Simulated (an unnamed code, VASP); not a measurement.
# BP: VASP beside the unnamed code

```xyz
2
Lattice="-0.1130 2.2600 2.2600 2.2600 -0.1130 2.2600 2.1470 2.1470 0.0000" Properties=species:S:1:pos:R:3 pbc="T T T"
B     0.0000    0.0000    0.0212
P     3.2205    3.2205    3.3688
```

Change from the starting cell: engineering shear strain xz -0.1000, normal strain along z +0.0000.

Alike in both runs: functional PBEsol; k mesh 10 × 10 × 10; occupations gaussian, width 0.05 eV; no spin polarisation.

The unnamed code relaxed the structure, and its values are those at the end. VASP's run is a single point on that final structure, the one shown.

```csv
,VASP,unnamed code
version,VASP 6.6.1,unnamed code
potentials or method,"VASP PAW PBE potentials, release 64 (B, P)","scalar-relativistic, plane waves, PAW"
plane-wave cutoff (eV),500,520
valence electrons in the cell,8,8
```

The unnamed code gave:

- gap on the k mesh at the Fermi level (eV): none
- pressure (GPa): 1.1
- rms of the force components (eV/Å): 0.005

Problem. What did VASP give for the same quantities?

Solution. gap on the k mesh at the Fermi level (eV): none; pressure (GPa): 1.2; rms of the force components (eV/Å): 0.006.

VASP's potentials were made for PBE, not for PBEsol. A gap of «none» marks a metal or a gap that the smearing closes. The unnamed code's warnings: stress scf threshold loose.

Cost of the runs:

- unnamed code: 18 s of wall time on 1 thread of an Arm Neoverse V2, started by `dft run input.yaml --threads 1 --pin off --max-ram 2048MiB --backend cpu --events-out ev --progress --plain --runs-dir out`.

Each time is that of a single run on a shared host, so it is rough. The unnamed code's time covers its whole relaxation, of 4 steps. The unnamed code was a development build. These times show the scale of the cost.
